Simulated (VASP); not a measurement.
# Co (P6_3/mmc) in VASP: further runs

The runs below take Co through single point, with LDA.

Program: VASP 6.6.1. These are calculated values, not measurements. Logs are shortened: lines on timing, memory, paths and dates and some standing lists are left out, and cuts for length are marked.

### 1 The cell of the first run

It takes space group P6_3/mmc (No. 194, hexagonal). Conventional cell: a = 2.367 Å, b = 2.367 Å, c = 3.813 Å, α = 90.00°, β = 90.00°, γ = 120.00°. Co (site symmetry -6m2) has 12 Co at 2.35 to 2.37 Å within 3.1 Å.

### 2 Single point, LDA (volume scaled by 0.96)

Input file INCAR:

```
PREC = Accurate
ENCUT = 520
EDIFF = 1E-7
ISMEAR = -1
SIGMA = 0.1
LREAL = F
LASPH = T
NELM = 80
ALGO = Normal
ISIF = 2
LWAVE = F
LCHARG = F
NBANDS = 16
```

Input file KPOINTS:

```
regular mesh
0
Gamma
  25 25 13
```

Input file POSCAR:

```
Co
1.0
    2.3671380643      0.0000000000      0.0000000000
   -1.1835690321      2.0500016980      0.0000000000
    0.0000000000      0.0000000000      3.8134429090
Co
2
Direct
    0.3333333333      0.6666666667      0.2500000000
    0.6666666667      0.3333333333      0.7500000000
```

Potentials or basis: VASP PAW LDA potentials, release 64 (Co).

On the command line:

```bash
$ cat potpaw_LDA.64/Co/POTCAR > POTCAR
$ mpirun -np 1 vasp_std > vasp.out
```

OUTCAR:

```text
PREC = Accurate
   ENCUT = 520
   EDIFF = 1E-7
   ISMEAR = -1
   LREAL = F
   LASPH = T
   NELM = 80
   ISIF = 2

 ion  position               nearest neighbor table
   1  0.333  0.667  0.250-   2 2.35   2 2.35   2 2.35   2 2.35   2 2.35   2 2.35
   2  0.667  0.333  0.750-   1 2.35   1 2.35   1 2.35   1 2.35   1 2.35   1 2.35

  LATTYP: Found a hexagonal cell.
 ALAT       =     2.3671380643
 C/A-ratio  =     1.6109930242

  Lattice vectors:

 A1 = (   2.3671380643,   0.0000000000,   0.0000000000)
 A2 = (  -1.1835690321,   2.0500016980,   0.0000000000)
 A3 = (   0.0000000000,   0.0000000000,   3.8134429090)

Analysis of symmetry for initial positions (statically):
=====================================================================
 Subroutine PRICEL returns:
 Original cell was already a primitive cell.

 Routine SETGRP: Setting up the symmetry group for a
 hexagonal supercell.

 Subroutine GETGRP returns: Found 24 space group operations
 (whereof 12 operations were pure point group operations)
 out of a pool of 24 trial point group operations.

The static configuration has the point symmetry D_3d.
 The point group associated with its full space group is D_6h.

Analysis of symmetry for dynamics (positions and initial velocities):
=====================================================================
 Subroutine PRICEL returns:
 Original cell was already a primitive cell.

 Routine SETGRP: Setting up the symmetry group for a
 hexagonal supercell.

 Subroutine GETGRP returns: Found 24 space group operations
 (whereof 12 operations were pure point group operations)
 out of a pool of 24 trial point group operations.

The dynamic configuration has the point symmetry D_3d.
 The point group associated with its full space group is D_6h.

 Subroutine INISYM returns: Found 24 space group operations
 (whereof 12 operations are pure point group operations),
 and found     1 'primitive' translations

----------------------------------------------------------------------------------------

                                     Primitive cell

  volume of cell :      18.5053

  direct lattice vectors                    reciprocal lattice vectors
     2.367138064  0.000000000  0.000000000     0.422451067  0.243902237  0.000000000
    -1.183569032  2.050001698  0.000000000     0.000000000  0.487804474  0.000000000
     0.000000000  0.000000000  3.813442909     0.000000000  0.000000000  0.262230227

  length of vectors
     2.367138064  2.367138064  3.813442909     0.487804474  0.487804474  0.262230227

  position of ions in fractional coordinates (direct lattice)
     0.333333333  0.666666667  0.250000000
     0.666666667  0.333333333  0.750000000

  ion indices of the primitive-cell ions
   primitive index   ion index
                 1           1
                 2           2

----------------------------------------------------------------------------------------

 KPOINTS: regular mesh

Automatic generation of k-mesh.
 Grid dimensions read from file:
 generate k-points for:   25   25   13

 Generating k-lattice:

  Cartesian coordinates                     Fractional coordinates (reciprocal lattice)
     0.016898043  0.009756089  0.000000000     0.040000000  0.000000000  0.000000000
     0.000000000  0.019512179  0.000000000     0.000000000  0.040000000  0.000000000
     0.000000000  0.000000000  0.020171556     0.000000000  0.000000000  0.076923077

  Length of vectors
     0.019512179  0.019512179  0.020171556

  Shift w.r.t. Gamma in fractional coordinates (k-lattice)
     0.000000000  0.000000000  0.000000000

 Subroutine IBZKPT returns following result:
 ===========================================

 Found    455 irreducible k-points:

 Following reciprocal coordinates:
            Coordinates               Weight
  0.000000  0.000000  0.000000      1.000000
  0.040000  0.000000  0.000000      6.000000
  0.080000  0.000000  0.000000      6.000000
  0.120000 -0.000000  0.000000      6.000000
  0.160000  0.000000  0.000000      6.000000
  0.200000  0.000000  0.000000      6.000000
[... 16 lines left out ...]
  0.400000  0.040000  0.000000     12.000000
  0.440000  0.040000  0.000000     12.000000
 [... further k-points ...]
   k-points           NKPTS =    455   k-points in BZ     NKDIM =    455   number of bands    NBANDS=     16
   number of dos      NEDOS =    301   number of ions     NIONS =      2
   total plane-waves  NPLWV =   9072
   dimension x,y,z NGX =    18 NGY =   18 NGZ =   28
   dimension x,y,z NGXF=    36 NGYF=   36 NGZF=   56
   ions per type =               2
   NGX,Y,Z   is equivalent  to a cutoff of  12.64, 12.64, 12.21 a.u.
   NGXF,Y,Z  is equivalent  to a cutoff of  25.28, 25.28, 24.41 a.u.
 SYSTEM =  unknown system
   PREC   = accura    normal or accurate (medium, high low for compatibility)
   ISTART =      0    job   : 0-new  1-cont  2-samecut
   ICHARG =      2    charge: 1-file 2-atom 10-const
   ISPIN  =      1    spin polarized calculation?
   LNONCOLLINEAR =      F non collinear calculations
   LSORBIT =      F    spin-orbit coupling
   LASPH  =      T    aspherical Exc in radial PAW
   ENCUT  =  520.0 eV  38.22 Ry    6.18 a.u.   4.40  4.40  7.09*2*pi/ulx,y,z
   NELM   =     80;   NELMIN=  2; NELMDL= -5     # of ELM steps
   EDIFF  = 0.1E-06   stopping-criterion for ELM
   LREAL  =      F    real-space projection
   EDIFFG = 0.1E-05   stopping-criterion for IOM
   NSW    =      0    number of steps for IOM
   IBRION =     -1    ionic relax: 0-MD 1-quasi-New 2-CG
   NFREE  =      0    steps in history (QN), initial steepest desc. (CG)
   ISIF   =      2    stress and relaxation
   ISYM   =      2    0-nonsym 1-usesym 2-fastsym
   POTIM  = 0.5000    time-step for ionic-motion
   TEBEG  =    0.0;   TEEND  =   0.0 temperature during run
   PSTRESS=    0.0 pullay stress
   NELECT =      18.0000    total number of electrons
   NUPDOWN=      -1.0000    fix difference up-down
   EMIN   =  10.00;   EMAX   =-10.00  energy-range for DOS
   EFERMI =   0.00;   METHOD = LEGACY
   ISMEAR =    -1;   SIGMA  =   0.10  broadening in eV -4-tet -1-fermi 0-gaus
   EFERMI_NEDOS =   21; number of points for ismear=-14 and -15
   IALGO  =     38    algorithm
   IMIX   =      4    mixing-type and parameters
     AMIX     =   0.40;   BMIX     =  1.00
     AMIX_MAG =   1.60;   BMIX_MAG =  1.00
  volume/ion in A,a.u.               =       9.25        62.44
  Fermi-wavevector in a.u.,A,eV,Ry     =   1.622061  3.065252 35.798064  2.631083
  Thomas-Fermi vector in A             =   2.715736
   LORBIT       =      0    0 simple, 1 ext, 2 COOP (PROOUT), +10 PAW based schemes
   GGA     = CA    functional components
   LHFCALC =     F    Hartree Fock is set to
   AEXX    =    0.0000 exact exchange contribution
   IVDW    =     0    specifies the selected vdW correction
   LEPSILON=     F    determine dielectric tensor
   LRPA    =     F    only Hartree local field effects (RPA)
 non-spin polarized calculation
  energy-cutoff  :      520.00
  volume of cell :       18.51
 maximum number of plane-waves:       527
 NGX is ok and might be reduce to    18
   NGX =  9   NGY =  9   NGZ = 15

 number of electron      18.0000013 magnetization

 Free energy of the ion-electron system (eV)
  ---------------------------------------------------
  ext. energy  EPLUGINS =         0.00000000
  ---------------------------------------------------
  free energy    TOTEN  =       -16.13305853 eV

  energy without entropy =      -15.97924029  energy(sigma->0) =      -16.05614941

 E-fermi :  12.4872     XC(G=0): -14.7136

 val. band max:       12.4869072530   @ k =   0.3600   0.0400   0.1538
 cond. band min:      12.4891097987   @ k =   0.2400   0.1600   0.1538
 fundamental gap:      0.0022025457
 Fermi energy:        12.4872496156

 k-point     1 :       0.0000    0.0000    0.0000
  band No.  band energies     occupation
      1       2.6061      2.00000
      2       6.8526      2.00000
      3      10.2144      2.00000
      4      10.2381      2.00000
      5      10.2381      2.00000
      6      10.6777      2.00000
[... 8 lines left out ...]
     15      39.3154      0.00000
     16      39.6386      0.00000

 k-point     2 :       0.0400    0.0000    0.0000
  band No.  band energies     occupation
      1       2.6699      2.00000
      2       6.8951      2.00000
      3      10.0860      2.00000
      4      10.2728      2.00000
      5      10.3542      2.00000
      6      10.6585      2.00000
[... 8 lines left out ...]
     15      38.2783      0.00000
     16      39.0496      0.00000

 k-point     3 :       0.0800    0.0000    0.0000
  band No.  band energies     occupation
      1       2.8598      2.00000
      2       7.0180      2.00000
      3       9.9250      2.00000
      4      10.3758      2.00000
      5      10.4748      2.00000
      6      10.6125      2.00000
[... 8 lines left out ...]
     15      37.1045      0.00000
     16      37.7087      0.00000

 k-point     4 :       0.1200   -0.0000    0.0000
  band No.  band energies     occupation
      1       3.1705      2.00000
      2       7.2073      2.00000
      3       9.7425      2.00000
      4      10.3960      2.00000
      5      10.4810      2.00000
      6      10.5431      2.00000
[... 8 lines left out ...]
     15      36.3886      0.00000
     16      36.4668      0.00000

 k-point     5 :       0.1600    0.0000    0.0000
  band No.  band energies     occupation
      1       3.5925      2.00000
      2       7.4364      2.00000
      3       9.5519      2.00000
      4       9.8752      2.00000
      5      10.3848      2.00000
      6      10.7681      2.00000
[... 8 lines left out ...]
     15      35.1257      0.00000
     16      36.0477      0.00000

 k-point     6 :       0.2000    0.0000    0.0000
  band No.  band energies     occupation
      1       4.1110      2.00000
      2       7.6610      2.00000
      3       9.3806      2.00000
      4       9.3953      2.00000
      5      10.2898      2.00000
      6      10.6721      2.00000
[... 8 lines left out ...]
     15      33.9348      0.00000
     16      35.6289      0.00000

 k-point     7 :       0.2400   -0.0000    0.0000
  band No.  band energies     occupation
      1       4.7033      2.00000
      2       7.8186      2.00000
      3       8.9694      2.00000
      4       9.2675      2.00000
      5      10.2327      2.00000
      6      10.5334      2.00000
[... 8 lines left out ...]
     15      32.8285      0.00000
     16      34.8908      0.00000

 k-point     8 :       0.2800   -0.0000    0.0000
  band No.  band energies     occupation
      1       5.3348      2.00000
      2       7.8590      2.00000
      3       8.6016      2.00000
      4       9.2395      2.00000
      5      10.2448      2.00000
      6      10.4004      2.00000
[... 8 lines left out ...]
     15      31.8213      0.00000
     16      33.3285      0.00000

 k-point     9 :       0.3200    0.0000    0.0000
  band No.  band energies     occupation
      1       5.9546      2.00000
      2       7.7951      2.00000
      3       8.2937      2.00000
      4       9.2881      2.00000
      5      10.2796      2.00000
      6      10.3325      2.00000
[... 8 lines left out ...]
     15      30.9302      0.00000
     16      31.8419      0.00000
[... 172 lines left out ...]
 k-point    19 :       0.2400    0.0400    0.0000
  band No.  band energies     occupation
      1       5.0584      2.00000
      2       7.8830      2.00000
      3       8.7676      2.00000
      4       9.2023      2.00000
      5      10.2346      2.00000
      6      10.4012      2.00000
[... 8 lines left out ...]
     15      31.6286      0.00000
     16      34.1150      0.00000

 k-point    20 :       0.2800    0.0400    0.0000
  band No.  band energies     occupation
      1       5.6904      2.00000
      2       7.8655      2.00000
      3       8.4356      2.00000
      4       9.2130      2.00000
      5      10.2826      2.00000
      6      10.2854      2.00000
[... 8 lines left out ...]
     15      30.7642      0.00000
     16      32.5979      0.00000

 k-point    21 :       0.3200    0.0400    0.0000
  band No.  band energies     occupation
      1       6.2789      2.00000
      2       7.7689      2.00000
      3       8.1626      2.00000
      4       9.2951      2.00000
      5      10.1810      2.00000
      6      10.3992      2.00000
[... 8 lines left out ...]
     15      29.9943      0.00000
     16      31.1563      0.00000

 k-point    22 :       0.3600    0.0400    0.0000
  band No.  band energies     occupation
      1       6.7553      2.00000
      2       7.6489      2.00000
      3       7.9497      2.00000
      4       9.4446      2.00000
      5      10.1000      2.00000
      6      10.4195      2.00000
[... 8 lines left out ...]
     15      29.3436      0.00000
     16      29.8013      0.00000

 k-point    23 :       0.4000    0.0400    0.0000
  band No.  band energies     occupation
      1       7.0772      2.00000
      2       7.5396      2.00000
      3       7.7972      2.00000
      4       9.6421      2.00000
      5      10.0417      2.00000
      6      10.3436      2.00000
[... 8 lines left out ...]
     15      28.5651      0.00000
     16      28.8279      0.00000

 k-point    24 :       0.4400    0.0400    0.0000
  band No.  band energies     occupation
      1       7.2595      2.00000
      2       7.4545      2.00000
      3       7.7056      2.00000
      4       9.8164      2.00000
      5      10.0068      2.00000
      6      10.2954      2.00000
[... 8 lines left out ...]
     15      27.5545      0.00000
     16      28.4491      0.00000

 [... further k-points ...]

------------------------ aborting loop because EDIFF is reached ----------------------------------------

  FORCE on cell =-STRESS in cart. coord.  units (eV):
  Direction    XX          YY          ZZ          XY          YZ          ZX
  --------------------------------------------------------------------------------------
  -------------------------------------------------------------------------------------
  Total        1.4710803      1.4710803      1.4964275      0.0000000     -0.0000000     -0.0000000
  in kB      127.3655326    127.3655326    129.5600797      0.0000000     -0.0000000     -0.0000000
  external PRESSURE =     128.0970483 kB  Pullay stress =       0.0000000 kB

 VOLUME and BASIS-vectors are now :
 -----------------------------------------------------------------------------
  energy-cutoff  :      520.00
  volume of cell :       18.51
      direct lattice vectors                 reciprocal lattice vectors
     2.367138064  0.000000000  0.000000000     0.422451067  0.243902237  0.000000000
    -1.183569032  2.050001698  0.000000000     0.000000000  0.487804474  0.000000000
     0.000000000  0.000000000  3.813442909     0.000000000  0.000000000  0.262230227

 POSITION                                       TOTAL-FORCE (eV/Angst)
 -----------------------------------------------------------------------------------
     -0.00000      1.36667      0.95336        -0.000000      0.000000      0.000000
      1.18357      0.68333      2.86008         0.000000     -0.000000      0.000000
 -----------------------------------------------------------------------------------
    total drift:                                0.000000     -0.000000     -0.000000

  FREE ENERGIE OF THE ION-ELECTRON SYSTEM (eV)
  ---------------------------------------------------
  free  energy   TOTEN  =       -16.1330585264 eV

  energy  without entropy=      -15.9792402894  energy(sigma->0) =      -16.05614941
```

Run time: 78 s. Hardware: 1 thread of AMD EPYC 7R13 (Zen 3), shared host; peak memory 0.19 GiB.

Results:

- Free energy: -16.1331 eV
- Pressure: 12.8 GPa
- Band gap on the k mesh: zero (band 9 reaches 12.94 eV, above the bottom of band 10 at 11.10 eV)

Stress tensor (GPa, compression positive):
```
12.74  0.00  0.00
 0.00 12.74  0.00
 0.00  0.00 12.96
```

Caveat: the run has no spin polarisation. Spin polarisation is off, so any magnetic state and its effect on volume and gap are missing.

(Continued in part 2 of 2.)
